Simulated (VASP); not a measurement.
Write the native input for VASP 6.6.1 that does the following.

```yaml
Task: single point
Functional: PBE
Potentials_or_basis: VASP PAW PBE potentials, release 64 (C, O)
Cutoff: 520 eV
k_mesh: 4 × 4 × 4
Occupations: gaussian, width 0.05 eV
Spin: no spin polarisation
Dipole_correction: no
Further_INCAR_settings: ALGO = Normal; EDIFF = 1e-06; NBANDS = 44
```

The structure of CO2 lies in POSCAR:

```
CO2
1.0
    6.4081454338      0.0000000000      0.0000000000
    0.0000000000      6.4081454338      0.0000000000
    0.0000000000      0.0000000000      6.1063217839
C O
4 8
Direct
    0.0000000000      0.0000000000      0.0000000000
    0.5000000000      0.0000000000      0.5000000000
    0.5000000000      0.5000000000      0.0000000000
    0.0000000000      0.5000000000      0.5000000000
    0.1114834447      0.1114834447      0.1114834447
    0.3885165553      0.8885165553      0.6114834447
    0.6114834447      0.3885165553      0.8885165553
    0.8885165553      0.6114834447      0.3885165553
    0.8885165553      0.8885165553      0.8885165553
    0.6114834447      0.1114834447      0.3885165553
    0.3885165553      0.6114834447      0.1114834447
    0.1114834447      0.3885165553      0.6114834447
```

These files were run (other wordings do the same):

INCAR

```
SYSTEM = CO2
  ALGO = Normal
  EDIFF = 1E-6
  ENCUT = 520
  GGA = PE
  ISIF = 2
  ISMEAR = 0
  LASPH = .True.
  LCHARG = .True.
  LELF = .True.
  LREAL = .False.
  LVHAR = .True.
  LWAVE = .False.
  NBANDS = 44
  NELM = 100
  PREC = Accurate
  SIGMA = 0.05
```

KPOINTS

```
k-points
0
Gamma
  4 4 4
  0 0 0
```

Potentials or basis: VASP PAW PBE potentials, release 64 (C, O).

The run is started by

```bash
$ cat potpaw_PBE.64/C/POTCAR potpaw_PBE.64/O/POTCAR > POTCAR
$ mpirun -np 1 vasp_std > vasp.out
```

Results of the run:

The pressure is -8.0 GPa, the largest force is 3.718 eV/Å and the band gap on the k mesh is 6.21 eV.

Caveat: the cell stands under tension; this functional lacks dispersion, which holds the molecules together, so the pressure and a relaxed volume are unreliable; forces of over 1 eV/Å act on the atoms, so gaps and moduli don't describe the material at rest.

Wall time 3.2 min on 1 thread of Oxide Virtual Turin-like Processor, with other jobs on the host, peak memory 0.4 GiB.
